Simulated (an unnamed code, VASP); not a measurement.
Li2GeN: VASP beside the unnamed code

File INCAR:

```
PREC = Accurate
ENCUT = 750
EDIFF = 1E-7
ISMEAR = 0
SIGMA = 0.2
LREAL = F
LASPH = T
NELM = 120
ALGO = Normal
ISIF = 3
LWAVE = F
LCHARG = F
GGA = PE
IBRION = 2
NSW = 36
EDIFFG = -0.08
GGA_COMPAT = F
NELMIN = 4
```

The input KPOINTS:

```
regular mesh
0
Gamma
  4 4 4
```

Contents of POSCAR:

```
Li2GeN
1.0
   -3.7447866400      3.7447866400      2.1250458800
    3.7447866400     -3.7447866400      2.1250458800
    3.7447866400      3.7447866400     -2.1250458800
Li Ge N
4 2 2
Direct
    0.0000000000      0.7387034200      0.7387034200
    0.0000000000      0.2612965800      0.2612965800
    0.7387034200      0.0000000000      0.7387034200
    0.2612965800      0.0000000000      0.2612965800
    0.7500000000      0.2500000000      0.5000000000
    0.2500000000      0.7500000000      0.5000000000
    0.0000000000      0.0000000000      0.0000000000
    0.5000000000      0.5000000000      0.0000000000
```

Input for the unnamed code:

```yaml
crystal:
  lattice:
    - [-3.74478664, 3.74478664, 2.12504588]
    - [3.74478664, -3.74478664, 2.12504588]
    - [3.74478664, 3.74478664, -2.12504588]
  atoms:
    - { symbol: Li, position: [0.0, 0.73870342, 0.73870342] }
    - { symbol: Li, position: [0.0, 0.26129658, 0.26129658] }
    - { symbol: Li, position: [0.73870342, 0.0, 0.73870342] }
    - { symbol: Li, position: [0.26129658, 0.0, 0.26129658] }
    - { symbol: Ge, position: [0.75, 0.25, 0.5] }
    - { symbol: Ge, position: [0.25, 0.75, 0.5] }
    - { symbol: "N", position: [0.0, 0.0, 0.0] }
    - { symbol: "N", position: [0.5, 0.5, 0.0] }
basis:
  ecutwfc: 420
kpoints:
  mp_grid: { grid: [4, 4, 4] }
hamiltonian:
  xc: pbe
scf:
  occupations: { method: gaussian, width: 0.2 }
  lower_state_search: "off"
output:
  forces: true
  stress: true
  eigenvalues: true
relax:
  adjacent_minimum: "off"
  f_tol: 0.08
  max_steps: 16
  cell: { stress_tol: 0.8 }
```

Alike in both runs: task relaxation of cell and atoms; functional PBE; k mesh 4 × 4 × 4; occupations gaussian, width 0.2 eV; no spin polarisation.

|  | VASP | unnamed code |
| --- | --- | --- |
| version | VASP 6.6.1 | unnamed code |
| potentials or method | VASP PAW PBE potentials, release 64 (Li_sv, Ge_d, N), cutoff 750 eV | scalar-relativistic, plane waves, PAW |
| valence electrons in the cell | 50 | 50 |

The unnamed code gave:

| Item | Value |
| --- | --- |
| gap on the k mesh at the Fermi level, each at its own relaxed structure (eV) | none |
| relaxed volume (Å³/atom) | 21.90 |
| relaxed length of the cell vector where the two differ most in proportion (Å) | 6.716 |

Q: Estimate VASP's values.

A: gap on the k mesh at the Fermi level, each at its own relaxed structure (eV): none; relaxed volume (Å³/atom): 21.70; relaxed length of the cell vector where the two differ most in proportion (Å): 6.690.

A gap of «none» marks a metal or a gap that the smearing closes.

The k mesh is coarse, so the values compare programs but aren't converged. Noted on VASP's run: the volume moved by over 15 %.

How long it took:

|  | VASP | unnamed code |
| --- | --- | --- |
| wall time | not given | 31 s |
| run on | 1 core | 1 thread |
| processor | Intel Xeon 8259CL | AMD EPYC 7R32 (Zen 2) |
| launch command | `mpirun -np 1 vasp_std > vasp.out` | `dft run input.yaml --threads 1 --pin off --max-ram 2560MiB --backend cpu --events-out ev --progress --plain --runs-dir out` |

Each time is that of a single run on a host shared with other jobs, which can slow it. The unnamed code's time covers its whole relaxation, of 9 steps. The unnamed code was a development build.
